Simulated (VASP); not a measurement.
Mo, 1 atom in the cell. Symmetry: I4/mmm, No. 139, tetragonal system. The conventional cell has a = 3.048 Å, b = 3.048 Å, c = 3.189 Å, α = 90.00°, β = 90.00°, γ = 90.00°. Mo (site symmetry 4/mmm) has 14 Mo at 2.68 to 3.19 Å within 3.5 Å.  This cell differs from its parent crystal: strain -0.030 along x and y, +0.015 along z.

```yaml
Program: VASP 6.6.1
Task: single point
Functional: r2SCAN
Potentials_or_basis: VASP PAW PBE potentials, release 64 (Mo_sv)
Cutoff: 520 eV
k_mesh: 22 × 22 × 22
Occupations: gaussian, width 0.15 eV
Spin: no spin polarisation
Dipole_correction: no
Further_INCAR_settings: ALGO = Normal; EDIFF = 1e-06; NBANDS = 13
```

Potentials or basis: VASP PAW PBE potentials, release 64 (Mo_sv).

Command:

```console
$ cat potpaw_PBE.64/Mo_sv/POTCAR > POTCAR
$ cp INCAR.step1 INCAR
$ mpirun -np 1 vasp_std > vasp.out
$ cp INCAR.step2 INCAR
$ mpirun -np 1 vasp_std > vasp.out
```

Hardware: 1 thread of Intel(R) Xeon(R) Platinum 8488C (Sapphire Rapids) (shared host).

How long does it take, and how much memory?

It took 6.3 min on 1 thread of Intel(R) Xeon(R) Platinum 8488C (Sapphire Rapids) (shared host), peak memory 0.25 GiB. Counts: k points 834.
